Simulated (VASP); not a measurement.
# Al63GeN64 (a cell with a defect) in VASP: single point with PBE

Aim: the single point of Al63GeN64 (a cell with a defect) with PBE.

Program: VASP 6.6.1. These are calculated values, not measurements. Logs are shortened: lines on timing, memory, paths and dates and some standing lists are left out, and cuts for length are marked.

### 1 The cell of the first run

The cell holds a defect, 128 atoms: a = 12.448 Å, b = 12.448 Å, c = 9.960 Å, α = 90.00°, β = 90.00°, γ = 120.00°.

### 2 Single point, PBE

File INCAR:

```
SYSTEM = Al63GeN64
  ALGO = Normal
  EDIFF = 1E-6
  ENCUT = 520
  GGA = PE
  GGA_COMPAT = .FALSE.
  ISIF = 2
  ISMEAR = 0
  LASPH = .TRUE.
  LCHARG = .TRUE.
  LELF = .TRUE.
  LREAL = Auto
  LVHAR = .TRUE.
  LWAVE = .FALSE.
  NBANDS = 332
  NELECT = 522.0
  NELM = 120
  PREC = Accurate
  SIGMA = 0.01
```

File KPOINTS:

```
k-points
0
G
  1 1 1
  0 0 0
```

File POSCAR:

```
Al63GeN64
1.0
   12.4480000001      0.0000000000      0.0000000000
   -6.2240000000     10.7802842264      0.0000000000
    0.0000000000      0.0000000000      9.9600000000
Ge Al N
1 63 64
Direct
    0.0833333333      0.1666666667      0.0008680233
    0.0833333333      0.1666666667      0.5006115606
    0.0820329734      0.4180204086      0.0008645974
    0.0830675182      0.4170336280      0.5000479954
    0.0833419151      0.6666709576     -0.0002739242
    0.0832101580      0.6666050790      0.4998889750
[... 120 lines left out ...]
    0.9166734615      0.8333469231      0.4413048635
    0.9167400296      0.8334800592      0.9410088934
```

Potentials or basis: VASP PAW PBE potentials, release 64 (Ge_d, Al, N).

On the command line:

```bash
cat potpaw_PBE.64/Ge_d/POTCAR potpaw_PBE.64/Al/POTCAR potpaw_PBE.64/N/POTCAR > POTCAR
mpirun -np 1 vasp_gam > vasp.out
```

OUTCAR:

```text
SYSTEM = Al63GeN64
   EDIFF = 1E-6
   ENCUT = 520
   GGA = PE
   ISIF = 2
   ISMEAR = 0
   LASPH = .TRUE.
   LREAL = Auto
   NELECT = 522.0
   NELM = 120
   PREC = Accurate

 ion  position               nearest neighbor table
   1  0.083  0.167  0.001-  98 1.88 100 1.88 122 1.88  65 1.89  33 3.10  35 3.10  57 3.10  36 3.11
                            58 3.11  34 3.11   3 3.14   7 3.14  25 3.14   9 3.14  31 3.14  11 3.14
   2  0.083  0.167  0.501-  99 1.89 121 1.89  97 1.89  66 1.90  36 3.04  58 3.04  34 3.04  33 3.08
                            35 3.08  57 3.08   4 3.12   8 3.12  26 3.12  10 3.12  32 3.12  12 3.12
   3  0.082  0.418  0.001- 102 1.88 124 1.88  67 1.89 100 1.93  37 3.06  59 3.06  60 3.07  38 3.08
                            35 3.09   5 3.09  27 3.09  25 3.11  13 3.11  36 3.12   1 3.14  11 3.16
   4  0.083  0.417  0.500- 101 1.89 123 1.89  99 1.90  68 1.91  36 3.05  35 3.05  59 3.07  38 3.07
                            60 3.07  37 3.07   6 3.11  28 3.11  14 3.11  26 3.11   2 3.12  12 3.12
   5  0.083  0.667  1.000- 126 1.89 104 1.90 102 1.90  69 1.90  62 3.07  40 3.07  38 3.07  37 3.07
                            39 3.07  61 3.07   3 3.09   7 3.09  13 3.11  15 3.11  29 3.11  27 3.11
   6  0.083  0.667  0.500- 125 1.89 101 1.89 103 1.89  70 1.90  38 3.07  40 3.07  37 3.07  39 3.07
                            62 3.07  61 3.07   4 3.11   8 3.11  30 3.11  28 3.11  14 3.11  16 3.11
   7  0.082  0.914  0.001- 104 1.88 128 1.88  71 1.89  98 1.93  39 3.06  63 3.06  64 3.07  40 3.08
                            33 3.09   5 3.09  29 3.09  31 3.11  15 3.11  34 3.12   1 3.14   9 3.16
   8  0.083  0.916  0.500- 103 1.89 127 1.89  97 1.90  72 1.91  34 3.05  33 3.05  63 3.07  40 3.07
                            64 3.07  39 3.07   6 3.11  30 3.11  16 3.11  32 3.11   2 3.12  10 3.12
   9  0.336  0.168  0.001- 106 1.88 108 1.88  73 1.89  98 1.93  41 3.06  43 3.06  44 3.07  42 3.08
[... 173 lines left out ...]
 127  0.917  0.833  0.441-  32 1.89   8 1.89  30 1.89  63 1.90
 128  0.917  0.833  0.941-   7 1.88  31 1.88  29 1.90  64 1.91

  LATTYP: Found a hexagonal cell.
 ALAT       =    12.4480000001
 C/A-ratio  =     0.8001285347

  Lattice vectors:

 A1 = (  12.4480000001,   0.0000000000,   0.0000000000)
 A2 = (  -6.2240000000,  10.7802842264,   0.0000000000)
 A3 = (   0.0000000000,   0.0000000000,   9.9600000000)

Analysis of symmetry for initial positions (statically):
=====================================================================
 Subroutine PRICEL returns:
 Original cell was already a primitive cell.

 Routine SETGRP: Setting up the symmetry group for a
 hexagonal supercell.

 Subroutine GETGRP returns: Found  6 space group operations
 (whereof  2 operations were pure point group operations)
 out of a pool of 24 trial point group operations.

The static configuration has the point symmetry C_1h.
 The point group associated with its full space group is C_3v.

[... 221 lines left out ...]
   NUPDOWN=      -1.0000    fix difference up-down
   EMIN   =  10.00;   EMAX   =-10.00  energy-range for DOS
   EFERMI =   0.00;   METHOD = LEGACY
   ISMEAR =     0;   SIGMA  =   0.01  broadening in eV -4-tet -1-fermi 0-gaus
   EFERMI_NEDOS =   21; number of points for ismear=-14 and -15
   IALGO  =     38    algorithm
   IMIX   =      4    mixing-type and parameters
     AMIX     =   0.40;   BMIX     =  1.00
     AMIX_MAG =   1.60;   BMIX_MAG =  1.00
  volume/ion in A,a.u.               =      10.44        70.47
  Fermi-wavevector in a.u.,A,eV,Ry     =   1.196654  2.261348 19.483284  1.431981
  Thomas-Fermi vector in A             =   2.332589
   LORBIT       =      0    0 simple, 1 ext, 2 COOP (PROOUT), +10 PAW based schemes
   GGA     = PE    functional components
   LHFCALC =     F    Hartree Fock is set to
   AEXX    =    0.0000 exact exchange contribution
   IVDW    =     0    specifies the selected vdW correction
   LEPSILON=     F    determine dielectric tensor
   LRPA    =     F    only Hartree local field effects (RPA)
 non-spin polarized calculation
 Gauss-broadening in eV      SIGMA  =   0.01
  energy-cutoff  :      520.00
  volume of cell :     1336.56
 maximum number of plane-waves:     18028
 NGX is ok and might be reduce to    96
   NGX = 47   NGY = 47   NGZ = 37

 number of electron     521.9999880 magnetization

 Free energy of the ion-electron system (eV)
  ---------------------------------------------------
  ext. energy  EPLUGINS =         0.00000000
  ---------------------------------------------------
  free energy    TOTEN  =      -957.88883319 eV

  energy without entropy =     -957.88883319  energy(sigma->0) =     -957.88883319

 E-fermi :   6.3262     XC(G=0): -10.9198

 val. band max:        6.1989733311   @ k =   0.0000   0.0000   0.0000
 cond. band min:      10.2470270899   @ k =   0.0000   0.0000   0.0000
 fundamental gap:      4.0480537588
 Fermi energy:         6.3262440736

 k-point     1 :       0.0000    0.0000    0.0000
  band No.  band energies     occupation
      1     -17.7308      2.00000
      2     -17.7233      2.00000
      3     -17.7233      2.00000
      4     -17.6245      2.00000
      5     -17.6245      2.00000
      6      -9.3951      2.00000
[... 265 lines left out ...]
    272      11.9339      0.00000
    273      11.9339      0.00000
 [bands above 273 left out]

------------------------ aborting loop because EDIFF is reached ----------------------------------------

  FORCE on cell =-STRESS in cart. coord.  units (eV):
  Direction    XX          YY          ZZ          XY          YZ          ZX
  --------------------------------------------------------------------------------------
  -------------------------------------------------------------------------------------
  Total       20.8445490     20.8445490     19.2252398      0.0000000     -0.0000000      0.0000000
  in kB       24.9869908     24.9869908     23.0458758      0.0000000     -0.0000000      0.0000000
  external PRESSURE =      24.3399525 kB  Pullay stress =       0.0000000 kB

 VOLUME and BASIS-vectors are now :
 -----------------------------------------------------------------------------
  energy-cutoff  :      520.00
  volume of cell :     1336.56
      direct lattice vectors                 reciprocal lattice vectors
    12.448000000  0.000000000  0.000000000     0.080334190  0.046380966  0.000000000
    -6.224000000 10.780284226  0.000000000     0.000000000  0.092761933  0.000000000
     0.000000000  0.000000000  9.960000000     0.000000000  0.000000000  0.100401606

 POSITION                                       TOTAL-FORCE (eV/Angst)
 -----------------------------------------------------------------------------------
     -0.00000      1.79671      0.00865        -0.000000     -0.000000      0.002487
     -0.00000      1.79671      4.98609        -0.000000     -0.000000     -0.010909
     -1.58061      4.50638      0.00861         0.003891      0.000318     -0.004409
     -1.56159      4.49574      4.98048         0.000227     -0.000933     -0.000439
     -3.11192      7.18690      9.95727        -0.000057     -0.000033      0.000353
     -3.11315      7.18619      4.97889         0.001700      0.000982      0.002130
[... 120 lines left out ...]
      6.22400      8.98372      4.39540         0.000000      0.000062     -0.000338
      6.22400      8.98515      9.37245        -0.000000     -0.003081     -0.003099
 -----------------------------------------------------------------------------------
    total drift:                               -0.000003      0.000003      0.123399

  FREE ENERGIE OF THE ION-ELECTRON SYSTEM (eV)
  ---------------------------------------------------
  free  energy   TOTEN  =      -957.8888331928 eV

  energy  without entropy=     -957.8888331928  energy(sigma->0) =     -957.88883319
```

Wall time 22 min (1 thread of AMD EPYC 7R43 (Zen 3), shared host); peak memory 1.4 GiB.

Results:

```yaml
Free_energy: -957.8888 eV
Largest_force: 0.025 eV/Å
```

Forces on the atoms (eV/Å):
```
Ge   0.000  0.000  0.002
Al   0.000  0.000 -0.011
Al   0.004  0.000 -0.004
Al   0.000 -0.001  0.000
Al   0.000  0.000  0.000
Al   0.002  0.001  0.002
Al   0.002  0.003 -0.004
Al  -0.001  0.001  0.000
Al  -0.002 -0.004 -0.004
Al  -0.001  0.000  0.000
Al  -0.004  0.000 -0.004
Al   0.000 -0.001  0.000
Al   0.000 -0.005 -0.005
Al   0.000 -0.003  0.003
Al  -0.004  0.003 -0.005
Al  -0.002  0.001  0.003
Al   0.000  0.000  0.000
Al   0.000 -0.002  0.002
Al  -0.002 -0.001 -0.001
Al  -0.003 -0.002  0.000
Al   0.000  0.000  0.000
Al  -0.002  0.001  0.002
Al   0.004  0.003 -0.005
Al   0.002  0.001  0.003
Al   0.002 -0.004 -0.004
Al   0.001  0.000  0.000
Al   0.002 -0.001 -0.001
Al   0.003 -0.002  0.000
Al   0.000  0.002 -0.001
Al   0.000  0.004  0.000
Al  -0.002  0.003 -0.004
Al   0.001  0.001  0.000
Al  -0.002  0.001  0.001
Al  -0.006  0.004  0.006
Al   0.000 -0.002  0.001
Al   0.000 -0.007  0.006
Al   0.001  0.000 -0.001
Al   0.000 -0.004  0.001
Al   0.001  0.000 -0.001
Al  -0.004  0.002  0.001
Al   0.000 -0.001 -0.001
Al  -0.003  0.002  0.001
Al  -0.003 -0.002 -0.004
Al  -0.004 -0.002  0.005
Al  -0.001  0.000 -0.001
Al   0.000 -0.004  0.001
Al   0.000  0.000 -0.002
Al   0.000  0.000  0.002
Al   0.000 -0.001 -0.001
Al   0.003  0.002  0.001
Al   0.000  0.000 -0.002
Al   0.000  0.000  0.001
Al   0.000  0.000 -0.002
Al   0.000  0.000  0.001
Al  -0.001  0.000 -0.001
Al   0.004  0.002  0.001
Al   0.002  0.001  0.001
Al   0.006  0.004  0.006
Al   0.003 -0.002 -0.004
Al   0.004 -0.002  0.005
Al   0.000  0.000 -0.002
Al   0.000  0.000  0.001
Al   0.000  0.004 -0.004
Al   0.000  0.005  0.005
N    0.000  0.000 -0.023
N    0.000  0.000 -0.003
N   -0.003  0.000  0.001
N   -0.002  0.005 -0.001
N    0.000  0.000  0.002
N    0.000  0.000  0.000
N   -0.001 -0.002  0.001
N    0.003 -0.004 -0.001
N    0.001  0.002  0.001
N    0.005 -0.001 -0.001
N    0.003  0.000  0.001
N    0.002  0.005 -0.001
N    0.000 -0.001  0.002
N    0.000  0.003 -0.001
N   -0.001  0.001  0.002
N    0.002 -0.001 -0.001
N    0.000  0.000  0.002
N    0.000  0.000  0.000
N    0.002  0.001  0.001
N    0.002  0.001 -0.001
N    0.000  0.000  0.002
N    0.000  0.000  0.000
N    0.001  0.001  0.002
N   -0.002 -0.001 -0.001
N   -0.001  0.002  0.001
N   -0.005 -0.001 -0.001
N   -0.002  0.001  0.001
N   -0.002  0.001 -0.001
N    0.000 -0.002  0.001
N    0.000 -0.002 -0.001
N    0.001 -0.002  0.001
N   -0.003 -0.004 -0.001
N    0.001 -0.001  0.003
N   -0.021  0.012  0.008
N    0.000  0.002  0.003
N    0.000 -0.024  0.008
N    0.000  0.001  0.000
N    0.000  0.003  0.000
N    0.000  0.000  0.000
N    0.002 -0.002  0.000
N    0.001  0.000  0.000
N    0.003 -0.001  0.000
N    0.000  0.000  0.000
N    0.003  0.002 -0.003
N    0.000  0.001  0.000
N    0.000  0.003  0.000
N    0.000  0.000 -0.001
N    0.000  0.000  0.002
N   -0.001  0.000  0.000
N   -0.003 -0.001  0.000
N    0.000  0.000  0.001
N    0.000  0.001  0.001
N    0.000  0.000  0.001
N    0.001 -0.001  0.001
N    0.000  0.000  0.000
N   -0.002 -0.002  0.000
N   -0.001 -0.001  0.003
N    0.021  0.012  0.008
N    0.000  0.000  0.000
N   -0.003  0.002 -0.003
N    0.000  0.000  0.001
N   -0.001 -0.001  0.001
N    0.000  0.000  0.000
N    0.000 -0.003 -0.003
```

Levels at points of the mesh, in eV from the Fermi level:
| k point | band 257 | band 258 | band 259 | band 260 | band 261 | band 262 | band 263 | band 264 | band 265 | band 266 |
| --- | --- | --- | --- | --- | --- | --- | --- | --- | --- | --- |
| (0.00, 0.00, 0.00) | -0.53 | -0.51 | -0.35 | -0.35 | -0.13 | 3.92 | 4.77 | 5.08 | 5.08 | 5.08 |

Caveat: the k points lie up to 0.63 Å⁻¹ apart; the cell carries a net charge on a neutralising background, which shifts energy and pressure; the cell is charged against a uniform background, so pressure and absolute levels hang on convention.
